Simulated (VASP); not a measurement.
Input of a VASP 6.6.1 run:

The input INCAR:

```
PREC = Accurate
ENCUT = 520
EDIFF = 1E-7
ISMEAR = 0
SIGMA = 0.15
LREAL = False
LASPH = True
NELM = 80
ALGO = Fast
ISIF = 2
LWAVE = False
LCHARG = False
GGA = PS
NBANDS = 12
```

The input KPOINTS:

```
regular mesh
0
Gamma
  24 24 24
```

The input POSCAR:

```
Cr
1.0
   -1.3698525000      1.4419500000      1.4419500000
    1.3698525000     -1.4419500000      1.4419500000
    1.3698525000      1.4419500000     -1.4419500000
Cr
1
Direct
    0.0000000000      0.0000000000      0.0000000000
```

Potentials or basis: VASP PAW PBE potentials, release 64 (Cr_pv).

Command:

```bash
$ cat potpaw_PBE.64/Cr_pv/POTCAR > POTCAR
$ mpirun -np 1 vasp_std > vasp.out
```

Problem. Predict the pressure.

Solution. -5.8 GPa.

Problem. Estimate the band gap on the k mesh.

Solution. Zero (band 6 reaches 13.51 eV, above the bottom of band 7 at 10.17 eV).

Stress tensor (GPa, compression positive):
```
  6.83   0.00   0.00
  0.00 -12.13   0.00
  0.00   0.00 -12.13
```

Caveat: the cell differs from its parent crystal (strain -0.0500 x Voigt [1, 0, 0, 0, 0, 0]); the PAW data sets were made with another functional, which shifts forces and pressure a little; the run has no spin polarisation. Spin polarisation is off, so any magnetic state and its effect on volume and gap are missing.

Timing: the PBEsol single point behind this needed 59 s on one MPI rank of Intel Xeon 6975P-C (Granite Rapids). The host was shared with other jobs, which can slow a run.
